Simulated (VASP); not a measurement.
Set up this calculation in VASP 6.6.1, as the native input.

* Task: single point
* Functional: LDA
* Potentials or basis: VASP PAW LDA potentials, release 64 (Hf_pv, H)
* Cutoff: 400 eV
* k mesh: 18 × 18 × 18
* Occupations: gaussian, width 0.1 eV
* Spin: no spin polarisation
* Dipole correction: no
* k mesh for the DOS: 27 × 27 × 27
* Occupations for the DOS: tetrahedron
* Further INCAR settings: ALGO = Normal; EDIFF = 1e-06; NBANDS = 13

HfH2:

```xyz
3
Lattice="-1.7213 1.7213 2.0966 1.7213 -1.7213 2.0966 1.7213 1.7213 -2.0966" Properties=species:S:1:pos:R:3 pbc="T T T"
Hf    0.0000    0.0000    0.0000
H     0.0000    1.7213    1.0483
H     1.7213    0.0000    1.0483
```

These files were run (other wordings do the same):

POSCAR

```
HfH2
1.0
   -1.7213071947      1.7213071947      2.0965684998
    1.7213071947     -1.7213071947      2.0965684998
    1.7213071947      1.7213071947     -2.0965684998
Hf H
1 2
Direct
    0.0000000000      0.0000000000      0.0000000000
    0.7500000000      0.2500000000      0.5000000000
    0.2500000000      0.7500000000      0.5000000000
```

INCAR.step1

```
PREC = Accurate ; ENCUT = 400
EDIFF = 1E-6 ; ISMEAR = 0
SIGMA = 0.1 ; LREAL = False
LASPH = True ; NELM = 120
ALGO = Normal ; ISIF = 2
LWAVE = False ; LCHARG = True
LMAXMIX = 4 ; NBANDS = 13
GGA_COMPAT = False ; NEDOS = 2001
LORBIT = 11
```

KPOINTS.step1

```
regular mesh
0
Gamma
  18 18 18
```

INCAR.step2

```
PREC = Accurate ; ENCUT = 400
EDIFF = 1E-6 ; ISMEAR = -5
SIGMA = 0.1 ; LREAL = False
LASPH = True ; NELM = 120
ALGO = Normal ; ISIF = 2
LWAVE = False ; LCHARG = False
LMAXMIX = 4 ; LORBIT = 11
NBANDS = 13 ; NEDOS = 2001
ICHARG = 11 ; GGA_COMPAT = False
```

KPOINTS.step2

```
regular mesh
0
Gamma
  27 27 27
```

Potentials or basis: VASP PAW LDA potentials, release 64 (Hf_pv, H).

Launch:

```bash
$ cat potpaw_LDA.64/Hf_pv/POTCAR potpaw_LDA.64/H/POTCAR > POTCAR
$ cp INCAR.step1 INCAR
$ cp KPOINTS.step1 KPOINTS
$ mpirun -np 1 vasp_std > vasp.out
$ cp INCAR.step2 INCAR
$ cp KPOINTS.step2 KPOINTS
$ mpirun -np 1 vasp_std > vasp.out
```

Results of the run:

```yaml
Valence_electrons_inside_the_program's_atomic_spheres: Hf 8.60; H 0.60
```

Run time: 3.1 min on 1 thread of Intel Xeon 8481C (shared host), peak memory 0.47 GiB.
